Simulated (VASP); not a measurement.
Set up this calculation in VASP 6.6.1, as the native input.

```yaml
Task: single point
Functional: PBE
Potentials_or_basis: VASP PAW PBE potentials, release 64 (Cs_sv, H)
Cutoff: 500 eV
k_mesh: 6 × 6 × 2
Occupations: gaussian, width 0.01 eV
Spin: no spin polarisation
Dipole_correction: no
Further_INCAR_settings: ALGO = Normal; EDIFF = 1e-06; NBANDS = 18
```

The structure of CsH lies in POSCAR:

```
CsH
1.0
    5.3394202638      0.0000000000      0.0000000000
   -2.6697101319      4.6240735900      0.0000000000
    0.0000000000      0.0000000000      6.3516047685
Cs H
2 2
Direct
    0.3333333333      0.6666666667     -0.0624994641
    0.6666666667      0.3333333333      0.4375005359
    0.3333333333      0.6666666667      0.4374994641
    0.6666666667      0.3333333333      0.9374994641
```

The input as run:

INCAR

```
PREC = Accurate
ENCUT = 500
EDIFF = 1E-6
ISMEAR = 0
SIGMA = 0.01
LREAL = False
LASPH = True
NELM = 120
ALGO = Normal
ISIF = 2
LWAVE = False
LCHARG = False
GGA = PE
NBANDS = 18
GGA_COMPAT = False
```

KPOINTS

```
Automatic mesh
0
Gamma
  6 6 2
```

Potentials or basis: VASP PAW PBE potentials, release 64 (Cs_sv, H).

Command:

```console
$ cat potpaw_PBE.64/Cs_sv/POTCAR potpaw_PBE.64/H/POTCAR > POTCAR
$ mpirun -np 1 vasp_std > vasp.out
```

It gave:

```
Pressure               : 0.2 GPa
Band gap on the k mesh : 2.97 eV (least direct gap 3.07 eV)
```

Caveat: the k points lie up to 0.49 Å⁻¹ apart; the structure was generated, so it needn't be the stable form of CsH; spin-orbit coupling is left out, which moves the levels of the heavy elements.

Wall time 70 s on 1 thread of Intel Xeon 8259CL (shared host), peak memory 0.25 GiB.
